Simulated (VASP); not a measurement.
Crystal: NdZrS2.

```
CELL_PARAMETERS angstrom
4.26016 0.00000 0.00000
0.00000 4.26016 0.00000
0.00000 0.00000 6.13641
ATOMIC_POSITIONS crystal
Nd 0.00000 0.00000 0.35565
Zr 0.00000 0.00000 0.94446
S 0.50000 0.00000 0.19475
S 0.00000 0.50000 0.19475
```

The cell was generated, and may not be a known phase.

| Item | Value |
| --- | --- |
| Program | VASP 6.6.1 |
| Task | relaxation of cell and atoms |
| Functional | PBE |
| Potentials or basis | VASP PAW PBE potentials, release 64 (Nd_3, Zr_sv, S), 4f in core |
| Cutoff | 500 eV |
| k mesh | 5 × 5 × 3 |
| Occupations | gaussian, width 0.2 eV |
| Spin | no spin polarisation |

At the start: pressure 25.7 GPa; volume 27.84 Å³/atom.

Task: How do energy, volume and symmetry change on relaxing?

Result: Over 11 steps the energy falls by 1133.8 meV/atom and the volume is 33.12 Å³/atom (+19.0 %); space group P4mm (No. 99, to 0.1 Å) before and after.

Step by step:
```
step  energy change (eV)  largest force (eV/Å)  pressure (GPa)  volume (Å³)
   1              0.0000               12.5002           25.66       111.37
   2             -0.2983                3.8925           -8.99       199.63
   3             -3.7600                2.9229           -4.29       144.13
   4             -3.8133                2.7082           -3.18       140.99
   5             -3.8264                2.4907           -2.05       138.23
   6             -4.3479                1.1744           -0.45       133.11
   7             -4.4804                0.9312            2.03       128.94
   8             -4.4819                0.9157            1.72       129.36
   9             -4.5239                0.3235           -0.98       134.60
  10             -4.5305                0.1303           -0.30       133.12
  11             -4.5354                0.0395           -0.06       132.49
```

Final structure:
```yaml
crystal:
  lattice:
    - [4.55975, 0.00000, 0.00000]
    - [0.00000, 4.55975, 0.00000]
    - [0.00000, 0.00000, 6.37227]
  atoms:
    - { symbol: Nd, position: [0.00000, 0.00000, 0.42285] }
    - { symbol: Zr, position: [0.00000, 0.00000, 0.96527] }
    - { symbol: S, position: [0.50000, 0.00000, 0.15074] }
    - { symbol: S, position: [0.00000, 0.50000, 0.15074] }
```

Caveat: the volume moved by over 15 % at a fixed basis, so the end points are rough; an odd number of electrons without spin polarisation forces a metal; a magnetic or distorted state may lie lower; the run has no spin polarisation; the relaxation stopped at a loose force limit of 0.08 eV/Å, so its end isn't a converged minimum.

The PBE cell relaxation behind this (4 atoms in its input) took 3.4 min of wall time on one MPI rank of AMD EPYC 9R45 (Zen 5). The command was `mpirun -np 1 vasp_std > vasp.out`. The host was shared with other jobs, which can slow a run.
